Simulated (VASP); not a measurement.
Input of a VASP 6.6.1 run:

Contents of INCAR:

```
PREC     = Accurate       # precision mode
ENCUT    = 600            # plane-wave cutoff, eV
EDIFF    = 1E-6           # SCF threshold, eV
ISMEAR   = -1             # smearing method
SIGMA    = 0.08           # smearing width, eV
LREAL    = F              # projectors in reciprocal space
LASPH    = T              # aspherical terms in the spheres
NELM     = 120            # most SCF steps
ALGO     = Normal         # electronic algorithm
ISIF     = 2              # what is computed and relaxed
LWAVE    = F              # write WAVECAR
LCHARG   = F              # write CHGCAR
GGA      = PE             # functional
NBANDS   = 14             # bands
GGA_COMPAT= F
```

Contents of KPOINTS:

```
Automatic mesh
0
Gamma
  15 15 15
```

The input POSCAR:

```
HfC
1.0
    2.5297287383      0.0000000000      0.0000000000
    0.0000000000      2.5297287383      0.0000000000
    0.0000000000      0.0000000000      2.5297287383
Hf C
1 1
Direct
    0.0000000000      0.0000000000      0.0000000000
    0.5000000000      0.5000000000      0.5000000000
```

Potentials or basis: VASP PAW PBE potentials, release 64 (Hf_pv, C).

Run with:

```sh
$ cat potpaw_PBE.64/Hf_pv/POTCAR potpaw_PBE.64/C/POTCAR > POTCAR
$ mpirun -np 1 vasp_std > vasp.out
```

(1) Predict the pressure.

(2) Predict the band gap on the k mesh.

## Answers

(1) 187.3 GPa.

(2) zero (bands 7 and 8 overlap by 3.61 eV).

Caveat: the cell stands under pressure; spin-orbit coupling is left out, which moves the levels of the heavy elements.

Run time: the PBE single point behind this (2 atoms in its input) needed 18 s of wall time on one MPI rank of Intel Xeon 8481C. The host was shared with other jobs.
